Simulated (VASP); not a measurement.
A run of VASP 6.6.1 is set up as follows.

File INCAR:

```
ALGO = Normal
EDIFF = 1E-6
ENCUT = 500
GGA = PE
GGA_COMPAT = False
ISIF = 2
ISMEAR = 0
LASPH = True
LCHARG = False
LREAL = False
LWAVE = False
NBANDS = 26
NELM = 120
PREC = Accurate
SIGMA = 0.01
```

KPOINTS

```
k-points
0
Gamma
  6 6 2
```

POSCAR

```
CdS
1.0
    4.1965609777      0.0000000000      0.0000000000
   -2.0982804889      3.6343284152      0.0000000000
    0.0000000000      0.0000000000      6.8288414437
Cd S
2 2
Direct
    0.3333333333      0.6666666667     -0.0007921946
    0.6666666667      0.3333333333      0.4992078054
    0.3333333333      0.6666666667      0.3757921946
    0.6666666667      0.3333333333      0.8757921946
```

Potentials or basis: VASP PAW PBE potentials, release 64 (Cd, S).

Launch:

```bash
$ cat potpaw_PBE.64/Cd/POTCAR potpaw_PBE.64/S/POTCAR > POTCAR
$ mpirun -np 1 vasp_std > vasp.out
```

**Question.** Estimate the band gap on the k mesh.

**Answer.** 1.11 eV.

**Question.** Predict the pressure.

**Answer.** 0.3 GPa.

Forces on the atoms (eV/Å):
```
Cd   0.000  0.000  0.003
Cd   0.000  0.000  0.003
S    0.000  0.000 -0.003
S    0.000  0.000 -0.003
```

Caveat: the k points lie up to 0.46 Å⁻¹ apart.

Time and hardware: the PBE single point behind this (4 atoms in its input) took 41 s (wall time) on one MPI rank of Intel Xeon 8481C. The host was shared with other jobs.
